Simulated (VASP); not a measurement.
The system is Al3GaN4.

```xyz
8
Lattice="4.5248 -0.1693 0.2048 -0.1693 4.4176 0.2449 0.2048 0.2449 4.1550" Properties=species:S:1:pos:R:3 pbc="T T T"
Al    2.0774    2.3439    0.3553
Al    2.2876   -0.0755    2.3541
Al    0.1005    2.4578    2.2320
Ga    0.1601   -0.0670    0.0849
N     3.4713    3.2083    1.2050
N     3.4476    1.0680    3.2884
N     1.2176    3.4305    3.2698
N     0.9189    1.1135    1.0245
```

* Program: VASP 6.6.1
* Task: relaxation of cell and atoms
* Functional: PBEsol
* Potentials or basis: VASP PAW PBE potentials, release 64 (Al, Ga_d, N)
* Cutoff: 600 eV
* k mesh: 6 × 6 × 6
* Occupations: gaussian, width 0.05 eV
* Spin: no spin polarisation

At the start: pressure 36.1 GPa; volume 10.31 Å³/atom.

**Question.** Where does the relaxation end?

**Answer.** Over 21 steps the energy falls by 1055.7 meV/atom and the volume is 10.69 Å³/atom (+3.7 %); space group P1 (No. 1, to 0.1 Å) before, P-43m (No. 215, to 0.1 Å).

Step by step:
```csv
step,energy change (eV),largest force (eV/Å),pressure (GPa),volume (Å³)
1,0.0000,21.5061,36.15,82.46
2,-0.5351,6.9774,-8.41,110.11
3,-1.7922,7.2782,-7.87,106.44
4,-2.6254,7.2108,-7.44,103.65
5,-4.7898,5.0832,-4.06,93.07
6,-5.2938,5.1491,1.44,87.77
7,-7.2751,2.2325,-7.53,90.88
8,-7.2980,2.3376,-7.57,90.54
9,-8.1584,2.1788,0.83,85.50
10,-8.1650,2.1849,1.91,85.05
11,-8.3843,0.7249,0.57,85.30
12,-8.3904,0.5312,0.58,85.27
13,-8.4291,0.2624,-0.36,85.67
14,-8.4293,0.2664,-0.41,85.70
15,-8.4420,0.1434,-0.02,85.53
16,-8.4430,0.1635,0.14,85.47
17,-8.4455,0.0582,-0.03,85.53
18,-8.4455,0.0636,-0.05,85.54
19,-8.4459,0.0250,0.02,85.51
20,-8.4459,0.0251,0.01,85.51
21,-8.4460,0.0086,0.01,85.52
```

Final structure:
```
CELL_PARAMETERS angstrom
4.40526 0.00062 -0.00746
-0.00133 4.40585 -0.00820
0.00730 0.00806 4.40605
ATOMIC_POSITIONS crystal
Al 0.50003 0.49998 0.00005
Al 0.49997 0.00000 0.50006
Al 0.99992 0.50002 0.49990
Ga 0.00007 0.00000 0.99998
N 0.74474 0.74482 0.25523
N 0.74476 0.25523 0.74476
N 0.25531 0.74469 0.74474
N 0.25521 0.25527 0.25529
```

Caveat: the PAW data sets were made with another functional, which shifts forces and pressure a little.

Run time: the PBEsol cell relaxation behind this (8 atoms in its input) took 25 min of wall time on one MPI rank of Intel Xeon 6975P-C (Granite Rapids). The command was `mpirun -np 1 vasp_std > vasp.out`. The host was shared with other jobs, which can slow a run.
